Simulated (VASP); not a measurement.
# BaCu3 in VASP: a series of runs

Runs on BaCu3. Level: PBEsol. Tasks: single point.

All numbers are computed with VASP 6.6.1; they aren't measurements. Logs are shortened: lines on timing, memory, paths and dates and some standing lists are left out, and cuts for length are marked.

### Step 1. The cell of the first run

Symmetry: P4/mmm, No. 123, tetragonal system. Conventional cell: a = 4.309 Å, b = 4.309 Å, c = 4.395 Å, α = 90.00°, β = 90.00°, γ = 90.00°. Within 4.0 Å of Ba (site symmetry 4/mmm) lie 12 Cu at 3.05 to 3.08 Å. Cu (site symmetry mmm) has 8 Cu at 3.05 to 3.08 Å and 4 Ba at 3.08 Å within 4.0 Å. Cu (site symmetry 4/mmm) has 4 Ba at 3.05 Å and 8 Cu at 3.08 Å within 4.0 Å.

### Step 2. Single point, PBEsol

Input file INCAR:

```
SYSTEM = BaCu3
PREC = Accurate
ENCUT = 520
EDIFF = 1E-7
ISMEAR = 0
SIGMA = 0.05
LREAL = .FALSE.
LASPH = .TRUE.
NELM = 60
ALGO = Fast
ISIF = 2
LWAVE = .FALSE.
LCHARG = .FALSE.
GGA = PS
NBANDS = 30
```

Input file KPOINTS:

```
Automatic mesh
0
G
  8 8 8
  0 0 0
```

Input file POSCAR:

```
BaCu3
1.0
    4.3089985341      0.0000000000      0.0000000000
    0.0000000000      4.3951785048      0.0000000000
    0.0000000000      0.0000000000      4.3089985341
Ba Cu
1 3
Direct
    0.0000000000      0.0000000000      0.0000000000
    0.0000000000      0.5000000000      0.5000000000
    0.5000000000      0.5000000000      0.0000000000
    0.5000000000      0.0000000000      0.5000000000
```

Potentials or basis: VASP PAW PBE potentials, release 64 (Ba_sv, Cu).

Command:

```console
cat potpaw_PBE.64/Ba_sv/POTCAR potpaw_PBE.64/Cu/POTCAR > POTCAR
mpirun -np 1 vasp_std > vasp.out
```

OUTCAR:

```text
SYSTEM = BaCu3
   PREC = Accurate
   ENCUT = 520
   EDIFF = 1E-7
   ISMEAR = 0
   LREAL = .FALSE.
   LASPH = .TRUE.
   NELM = 60
   ISIF = 2
   GGA = PS

 ion  position               nearest neighbor table
   1  0.000  0.000  0.000-   4 3.05   4 3.05   4 3.05   4 3.05   3 3.08   2 3.08   3 3.08   2 3.08
                             3 3.08   2 3.08   2 3.08   3 3.08
   2  0.000  0.500  0.500-   1 3.08   1 3.08   1 3.08   1 3.08
   3  0.500  0.500  0.000-   1 3.08   1 3.08   1 3.08   1 3.08
   4  0.500  0.000  0.500-   1 3.05   1 3.05   1 3.05   1 3.05

  LATTYP: Found a simple tetragonal cell.
 ALAT       =     4.3089985341
 C/A-ratio  =     1.0200000000

  Lattice vectors:

 A1 = (  -4.3089985341,   0.0000000000,   0.0000000000)
 A2 = (   0.0000000000,   0.0000000000,   4.3089985341)
 A3 = (   0.0000000000,   4.3951785048,   0.0000000000)

Analysis of symmetry for initial positions (statically):
=====================================================================
 Subroutine PRICEL returns:
 Original cell was already a primitive cell.

 Routine SETGRP: Setting up the symmetry group for a
 simple tetragonal supercell.

 Subroutine GETGRP returns: Found 16 space group operations
 (whereof 16 operations were pure point group operations)
 out of a pool of 16 trial point group operations.

The static configuration has the point symmetry D_4h.

Analysis of symmetry for dynamics (positions and initial velocities):
=====================================================================
 Subroutine PRICEL returns:
 Original cell was already a primitive cell.

 Routine SETGRP: Setting up the symmetry group for a
 simple tetragonal supercell.

 Subroutine GETGRP returns: Found 16 space group operations
 (whereof 16 operations were pure point group operations)
 out of a pool of 16 trial point group operations.

The dynamic configuration has the point symmetry D_4h.

 Subroutine INISYM returns: Found 16 space group operations
 (whereof 16 operations are pure point group operations),
 and found     1 'primitive' translations

----------------------------------------------------------------------------------------

                                     Primitive cell

  volume of cell :      81.6073

[... 84 lines left out ...]
   ISTART =      0    job   : 0-new  1-cont  2-samecut
   ICHARG =      2    charge: 1-file 2-atom 10-const
   ISPIN  =      1    spin polarized calculation?
   LNONCOLLINEAR =      F non collinear calculations
   LSORBIT =      F    spin-orbit coupling
   LASPH  =      T    aspherical Exc in radial PAW
   ENCUT  =  520.0 eV  38.22 Ry    6.18 a.u.   8.01  8.17  8.01*2*pi/ulx,y,z
   NELM   =     60;   NELMIN=  2; NELMDL= -5     # of ELM steps
   EDIFF  = 0.1E-06   stopping-criterion for ELM
   LREAL  =      F    real-space projection
   EDIFFG = 0.1E-05   stopping-criterion for IOM
   NSW    =      0    number of steps for IOM
   IBRION =     -1    ionic relax: 0-MD 1-quasi-New 2-CG
   NFREE  =      0    steps in history (QN), initial steepest desc. (CG)
   ISIF   =      2    stress and relaxation
   ISYM   =      2    0-nonsym 1-usesym 2-fastsym
   POTIM  = 0.5000    time-step for ionic-motion
   TEBEG  =    0.0;   TEEND  =   0.0 temperature during run
   PSTRESS=    0.0 pullay stress
   NELECT =      43.0000    total number of electrons
   NUPDOWN=      -1.0000    fix difference up-down
   EMIN   =  10.00;   EMAX   =-10.00  energy-range for DOS
   EFERMI =   0.00;   METHOD = LEGACY
   ISMEAR =     0;   SIGMA  =   0.05  broadening in eV -4-tet -1-fermi 0-gaus
   EFERMI_NEDOS =   21; number of points for ismear=-14 and -15
   IALGO  =     68    algorithm
   IMIX   =      4    mixing-type and parameters
     AMIX     =   0.40;   BMIX     =  1.00
     AMIX_MAG =   1.60;   BMIX_MAG =  1.00
  volume/ion in A,a.u.               =      20.40       137.68
  Fermi-wavevector in a.u.,A,eV,Ry     =   1.322273  2.498734 23.788519  1.748407
  Thomas-Fermi vector in A             =   2.451966
   LORBIT       =      0    0 simple, 1 ext, 2 COOP (PROOUT), +10 PAW based schemes
   GGA     = PS    functional components
   LHFCALC =     F    Hartree Fock is set to
   AEXX    =    0.0000 exact exchange contribution
   IVDW    =     0    specifies the selected vdW correction
   LEPSILON=     F    determine dielectric tensor
   LRPA    =     F    only Hartree local field effects (RPA)
 non-spin polarized calculation
 RMM-DIIS sequential band-by-band and
 Gauss-broadening in eV      SIGMA  =   0.05
  energy-cutoff  :      520.00
  volume of cell :       81.61
 maximum number of plane-waves:      2224
   NGX = 17   NGY = 17   NGZ = 17

 number of electron      42.9999987 magnetization

 Free energy of the ion-electron system (eV)
  ---------------------------------------------------
  ext. energy  EPLUGINS =         0.00000000
  ---------------------------------------------------
  free energy    TOTEN  =       -12.56513747 eV

  energy without entropy =      -12.56111743  energy(sigma->0) =      -12.56312745

 E-fermi :   4.1352     XC(G=0): -10.6404

 val. band max:        4.1166984609   @ k =   0.3750   0.2500   0.0000
 cond. band min:       4.1575271123   @ k =   0.2500   0.3750   0.1250
 fundamental gap:      0.0408286513
 Fermi energy:         4.1351677377

 k-point     1 :       0.0000    0.0000    0.0000
  band No.  band energies     occupation
      1     -23.0455      2.00000
      2      -8.3433      2.00000
      3      -8.3234      2.00000
      4      -8.3234      2.00000
      5      -1.6823      2.00000
      6       0.4662      2.00000
[... 781 lines left out ...]
     29      10.4090      0.00000
     30      10.6592      0.00000

 [... further k-points ...]
[... 5 lines left out ...]
  --------------------------------------------------------------------------------------
  -------------------------------------------------------------------------------------
  Total        0.1713937      0.1075229      0.1713937     -0.0000000     -0.0000000      0.0000000
  in kB        3.3649312      2.1109711      3.3649312     -0.0000000     -0.0000000      0.0000000
  external PRESSURE =       2.9469445 kB  Pullay stress =       0.0000000 kB

 VOLUME and BASIS-vectors are now :
 -----------------------------------------------------------------------------
  energy-cutoff  :      520.00
  volume of cell :       81.61
      direct lattice vectors                 reciprocal lattice vectors
     4.308998534  0.000000000  0.000000000     0.232072486  0.000000000  0.000000000
     0.000000000  4.395178505  0.000000000     0.000000000  0.227522045  0.000000000
     0.000000000  0.000000000  4.308998534     0.000000000  0.000000000  0.232072486

 POSITION                                       TOTAL-FORCE (eV/Angst)
 -----------------------------------------------------------------------------------
      0.00000      0.00000      0.00000         0.000000      0.000000      0.000000
      0.00000      2.19759      2.15450         0.000000      0.000000      0.000000
      2.15450      2.19759      0.00000         0.000000      0.000000      0.000000
      2.15450      0.00000      2.15450         0.000000      0.000000      0.000000
 -----------------------------------------------------------------------------------
    total drift:                                0.000000     -0.000000     -0.000000

  FREE ENERGIE OF THE ION-ELECTRON SYSTEM (eV)
  ---------------------------------------------------
  free  energy   TOTEN  =       -12.5651374672 eV

  energy  without entropy=      -12.5611174331  energy(sigma->0) =      -12.56312745
```

Wall time 2.3 min (1 thread of Intel Xeon 6975P-C (Granite Rapids), shared host); peak memory 0.3 GiB.

Results:

```yaml
Free_energy: -12.5651 eV
Pressure: 0.3 GPa
```

Stress tensor (GPa, compression positive):
```
0.34 0.00 0.00
0.00 0.21 0.00
0.00 0.00 0.34
```

Levels at points of the mesh, in eV from the Fermi level:
| k point | band 20 | band 21 | band 22 | band 23 | band 24 | band 25 |
| --- | --- | --- | --- | --- | --- | --- |
| (0.00, 0.00, 0.00) | -1.80 | 0.72 | 0.88 | 2.39 | 2.61 | 2.61 |
| (0.50, 0.00, 0.00) | -2.02 | -1.85 | 1.04 | 1.14 | 1.19 | 3.07 |
| (0.00, 0.50, 0.00) | -2.01 | -1.80 | 1.18 | 1.24 | 1.24 | 3.22 |
| (0.50, 0.50, 0.00) | -2.16 | -0.92 | -0.23 | -0.16 | 2.13 | 2.27 |
| (0.50, 0.00, 0.50) | -2.13 | -0.92 | -0.10 | -0.10 | 2.08 | 2.08 |
| (0.50, 0.50, 0.50) | -0.52 | -0.48 | -0.39 | -0.39 | 2.25 | 2.42 |

Caveat: the PAW data sets were made with another functional, which shifts forces and pressure a little; spin-orbit coupling is left out, which moves the levels of the heavy elements.

(Continued in part 2 of 2.)
